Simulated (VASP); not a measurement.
Set up this calculation in VASP 6.6.1, as the native input.

* Task: single point
* Functional: PBE
* Potentials or basis: VASP PAW PBE potentials, release 64 (Ta_pv)
* Cutoff: 500 eV
* k mesh: 16 × 16 × 9
* Occupations: fermi-dirac, width 0.05 eV
* Spin: no spin polarisation
* Dipole correction: no
* Further INCAR settings: ALGO = Normal; EDIFF = 1e-06; NBANDS = 18

The structure of Ta lies in POSCAR:

```
Ta
1.0
    2.9021676299      0.0000000000      0.0000000000
   -1.4510838149      2.5133508935      0.0000000000
    0.0000000000      0.0000000000      5.1382404448
Ta
2
Direct
    0.3333333333      0.6666666667      0.2500000000
    0.6666666667      0.3333333333      0.7500000000
```

This isn't the form of Ta at room conditions, which is bcc.

The input as run:

INCAR

```
SYSTEM = Ta
PREC = Accurate
ENCUT = 500
EDIFF = 1E-6
ISMEAR = -1
SIGMA = 0.05
LREAL = .False.
LASPH = .True.
NELM = 120
ALGO = Normal
ISIF = 2
LWAVE = .False.
LCHARG = .False.
GGA = PE
NBANDS = 18
GGA_COMPAT = .False.
```

KPOINTS

```
Automatic mesh
0
Gamma
  16 16 9
  0 0 0
```

Potentials or basis: VASP PAW PBE potentials, release 64 (Ta_pv).

Run with:

```bash
$ cat potpaw_PBE.64/Ta_pv/POTCAR > POTCAR
$ mpirun -np 1 vasp_std > vasp.out
```

Results of the run:

| Quantity | Value |
| --- | --- |
| Pressure | 0.1 GPa |
| Band gap on the k mesh | zero (bands 11 and 12 overlap by 1.83 eV) |

Caveat: spin-orbit coupling is left out, which moves the levels of the heavy elements.

Run time: 82 s on 1 thread of Intel Xeon 8481C (shared host), peak memory 0.21 GiB.
